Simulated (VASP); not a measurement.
# I in VASP: a series of runs, part 2 of 2

VASP 6.6.1. The steps go on from the part before.

## Step 3: Single point, PBE

This run uses another cell than the first one.

Contents of INCAR:

```
ALGO = Normal
DIPOL = 0.5 0.5 0.294
EDIFF = 1E-6
ENCUT = 400
GGA = PE
GGA_COMPAT = F
IDIPOL = 3
ISIF = 2
ISMEAR = 0
LASPH = T
LCHARG = F
LDIPOL = T
LREAL = F
LWAVE = F
NBANDS = 10
NELM = 120
NELMDL = -8
PREC = Accurate
SIGMA = 0.1
```

Contents of KPOINTS:

```
k-points
0
Gamma
  18 18 1
```

Contents of POSCAR:

```
I
1.0
    3.2340542339      0.0000000000      0.0000000000
    0.0000000000      3.2340542339      0.0000000000
    0.0000000000      0.0000000000     23.8000000000
I
1
Direct
    0.5000000000      0.5000000000      0.2941176471
```

Potentials or basis: VASP PAW PBE potentials, release 64 (I).

On the command line:

```sh
cat potpaw_PBE.64/I/POTCAR > POTCAR
mpirun -np 1 vasp_std > vasp.out
```

OUTCAR:

```text
EDIFF = 1E-6
   ENCUT = 400
   GGA = PE
   ISIF = 2
   ISMEAR = 0
   LASPH = T
   LREAL = F
   NELM = 120
   NELMDL = -8
   PREC = Accurate

 ion  position               nearest neighbor table
   1  0.500  0.500  0.294-

  LATTYP: Found a simple tetragonal cell.
 ALAT       =     3.2340542339
 C/A-ratio  =     7.3591839464

  Lattice vectors:

 A1 = (   3.2340542339,   0.0000000000,   0.0000000000)
 A2 = (   0.0000000000,   3.2340542339,   0.0000000000)
 A3 = (   0.0000000000,   0.0000000000,  23.8000000000)

Analysis of symmetry for initial positions (statically):
=====================================================================
 Subroutine PRICEL returns:
 Original cell was already a primitive cell.

 Routine SETGRP: Setting up the symmetry group for a
 simple tetragonal supercell.

 Subroutine GETGRP returns: Found 16 space group operations
 (whereof  8 operations were pure point group operations)
 out of a pool of 16 trial point group operations.

The static configuration has the point symmetry C_4v.
 The point group associated with its full space group is D_4h.

Analysis of symmetry for dynamics (positions and initial velocities):
=====================================================================
 Subroutine PRICEL returns:
 Original cell was already a primitive cell.

 Routine SETGRP: Setting up the symmetry group for a
 simple tetragonal supercell.

 Subroutine GETGRP returns: Found 16 space group operations
 (whereof  8 operations were pure point group operations)
 out of a pool of 16 trial point group operations.

The dynamic configuration has the point symmetry C_4v.
 The point group associated with its full space group is D_4h.

 Subroutine INISYM returns: Found 16 space group operations
 (whereof  8 operations are pure point group operations),
 and found     1 'primitive' translations

----------------------------------------------------------------------------------------

                                     Primitive cell

  volume of cell :     248.9267

  direct lattice vectors                    reciprocal lattice vectors
     3.234054234  0.000000000  0.000000000     0.309209410  0.000000000  0.000000000
     0.000000000  3.234054234  0.000000000     0.000000000  0.309209410  0.000000000
     0.000000000  0.000000000 23.800000000     0.000000000  0.000000000  0.042016807

  length of vectors
     3.234054234  3.234054234 23.800000000     0.309209410  0.309209410  0.042016807

  position of ions in fractional coordinates (direct lattice)
     0.500000000  0.500000000  0.294117647

  ion indices of the primitive-cell ions
   primitive index   ion index
                 1           1

----------------------------------------------------------------------------------------

 KPOINTS: k-points

Automatic generation of k-mesh.
 Grid dimensions read from file:
 generate k-points for:   18   18    1

 Generating k-lattice:

  Cartesian coordinates                     Fractional coordinates (reciprocal lattice)
     0.017178301  0.000000000  0.000000000     0.055555556  0.000000000  0.000000000
     0.000000000  0.017178301  0.000000000     0.000000000  0.055555556  0.000000000
     0.000000000  0.000000000  0.042016807     0.000000000  0.000000000  1.000000000

  Length of vectors
     0.017178301  0.017178301  0.042016807

  Shift w.r.t. Gamma in fractional coordinates (k-lattice)
[... 38 lines left out ...]
   dimension x,y,z NGXF=    48 NGYF=   48 NGZF=  320
   ions per type =               1
   NGX,Y,Z   is equivalent  to a cutoff of  12.34, 12.34, 11.18 a.u.
   NGXF,Y,Z  is equivalent  to a cutoff of  24.67, 24.67, 22.35 a.u.
 SYSTEM =  unknown system
   PREC   = accura    normal or accurate (medium, high low for compatibility)
   ISTART =      0    job   : 0-new  1-cont  2-samecut
   ICHARG =      2    charge: 1-file 2-atom 10-const
   ISPIN  =      1    spin polarized calculation?
   LNONCOLLINEAR =      F non collinear calculations
   LSORBIT =      F    spin-orbit coupling
   LASPH  =      T    aspherical Exc in radial PAW
   ENCUT  =  400.0 eV  29.40 Ry    5.42 a.u.   5.27  5.27 38.81*2*pi/ulx,y,z
   NELM   =    120;   NELMIN=  2; NELMDL= -8     # of ELM steps
   EDIFF  = 0.1E-05   stopping-criterion for ELM
   LREAL  =      F    real-space projection
   EDIFFG = 0.1E-04   stopping-criterion for IOM
   NSW    =      0    number of steps for IOM
   IBRION =     -1    ionic relax: 0-MD 1-quasi-New 2-CG
   NFREE  =      0    steps in history (QN), initial steepest desc. (CG)
   ISIF   =      2    stress and relaxation
   ISYM   =      2    0-nonsym 1-usesym 2-fastsym
   POTIM  = 0.5000    time-step for ionic-motion
   TEBEG  =    0.0;   TEEND  =   0.0 temperature during run
   PSTRESS=    0.0 pullay stress
   NELECT =       7.0000    total number of electrons
   NUPDOWN=      -1.0000    fix difference up-down
   EMIN   =  10.00;   EMAX   =-10.00  energy-range for DOS
   EFERMI =   0.00;   METHOD = LEGACY
   ISMEAR =     0;   SIGMA  =   0.10  broadening in eV -4-tet -1-fermi 0-gaus
   EFERMI_NEDOS =   21; number of points for ismear=-14 and -15
   IALGO  =     38    algorithm
   IMIX   =      4    mixing-type and parameters
     AMIX     =   0.40;   BMIX     =  1.00
     AMIX_MAG =   1.60;   BMIX_MAG =  1.00
  volume/ion in A,a.u.               =     248.93      1679.84
  Fermi-wavevector in a.u.,A,eV,Ry     =   0.497833  0.940768  3.372036  0.247838
  Thomas-Fermi vector in A             =   1.504512
   LORBIT       =      0    0 simple, 1 ext, 2 COOP (PROOUT), +10 PAW based schemes
   GGA     = PE    functional components
   LHFCALC =     F    Hartree Fock is set to
   AEXX    =    0.0000 exact exchange contribution
   IVDW    =     0    specifies the selected vdW correction
   LEPSILON=     F    determine dielectric tensor
   LRPA    =     F    only Hartree local field effects (RPA)
 non-spin polarized calculation
 Gauss-broadening in eV      SIGMA  =   0.10
  energy-cutoff  :      400.00
  volume of cell :      248.93
 maximum number of plane-waves:      4573
 NGX is ok and might be reduce to    24

 number of electron       7.0000002 magnetization

 dipolmoment           0.000000      0.000000     -0.000005 electrons x Angstroem

 Free energy of the ion-electron system (eV)
  ---------------------------------------------------
  ext. energy  EPLUGINS =         0.00000000
  ---------------------------------------------------
  free energy    TOTEN  =        -1.41165889 eV

  energy without entropy =       -1.40793904  energy(sigma->0) =       -1.40979896

 E-fermi :  -4.1401     XC(G=0):  -1.7506

 val. band max:       -4.1563633023   @ k =   0.5000   0.1667   0.0000
 cond. band min:      -4.1005742558   @ k =   0.1667   0.1111   0.0000
 fundamental gap:      0.0557890465
 Fermi energy:        -4.1400874256

 k-point     1 :       0.0000    0.0000    0.0000
  band No.  band energies     occupation
      1     -17.7176      2.00000
      2      -7.0796      2.00000
      3      -3.2537      0.00000
      4      -3.2537      0.00000
      5       0.2915      0.00000
      6       1.2688      0.00000
      7       1.4347      0.00000
      8       2.1865      0.00000
      9       2.4044      0.00000
     10       3.1490      0.00000
[... 287 lines left out ...]
 k-point    24 :       0.3333    0.1111    0.0000
  band No.  band energies     occupation
      1     -16.7054      2.00000
      2      -7.8553      2.00000
      3      -6.0508      2.00000
      4      -3.5711      0.00000
      5       2.0329      0.00000
      6       2.1078      0.00000
      7       3.2084      0.00000
      8       3.4033      0.00000
      9       4.1426      0.00000
     10       4.1611      0.00000

 [... further k-points ...]

------------------------ aborting loop because EDIFF is reached ----------------------------------------

 vacuum level on the upper side and lower side of the slab       (xc-potential included)        -0.331        -0.317

  FORCE on cell =-STRESS in cart. coord.  units (eV):
  Direction    XX          YY          ZZ          XY          YZ          ZX
  --------------------------------------------------------------------------------------
  -------------------------------------------------------------------------------------
  Total        0.0186729      0.0186729     -0.0031024      0.0000000      0.0000000      0.0000000
  in kB        0.1201854      0.1201854     -0.0199681      0.0000000      0.0000000      0.0000000
  external PRESSURE =       0.0734676 kB  Pullay stress =       0.0000000 kB

 VOLUME and BASIS-vectors are now :
 -----------------------------------------------------------------------------
  energy-cutoff  :      400.00
  volume of cell :      248.93
      direct lattice vectors                 reciprocal lattice vectors
     3.234054234  0.000000000  0.000000000     0.309209410  0.000000000  0.000000000
     0.000000000  3.234054234  0.000000000     0.000000000  0.309209410  0.000000000
     0.000000000  0.000000000 23.800000000     0.000000000  0.000000000  0.042016807

 POSITION                                       TOTAL-FORCE (eV/Angst)
 -----------------------------------------------------------------------------------
      1.61703      1.61703      7.00000         0.000000     -0.000000      0.000000
 -----------------------------------------------------------------------------------
    total drift:                               -0.000000     -0.000000     -0.000029

  FREE ENERGIE OF THE ION-ELECTRON SYSTEM (eV)
  ---------------------------------------------------
  free  energy   TOTEN  =        -1.4116588864 eV

  energy  without entropy=       -1.4079390369  energy(sigma->0) =       -1.40979896

 vacuum level on the upper side and lower side of the slab         1.201         1.207
```

Run time: 3.5 min. Hardware: 1 thread of Intel Xeon (Emerald Rapids), shared host; peak memory 0.31 GiB.

What came out:

```
Free energy            : -1.4117 eV
Band gap on the k mesh : zero (an odd number of electrons rules out a gap without spin polarisation)
```

Levels at points of the mesh, in eV from the Fermi level:
| k point | band 2 | band 3 | band 4 | band 5 | band 6 | band 7 |
| --- | --- | --- | --- | --- | --- | --- |
| (0.00, 0.00, 0.00) | -2.94 | 0.89 | 0.89 | 4.43 | 5.41 | 5.57 |
| (0.50, 0.00, 0.00) | -4.98 | -1.62 | 1.85 | 5.31 | 7.62 | 8.29 |
| (0.50, 0.50, 0.00) | -3.78 | -3.78 | -0.44 | 4.16 | 7.63 | 7.63 |

Caveat: spin-orbit coupling is left out, which moves the levels of the heavy elements; an odd number of electrons without spin polarisation forces a metal; a magnetic or distorted state may lie lower.

The gap in the log of VASP goes by the Fermi energy; the results here count the filled bands.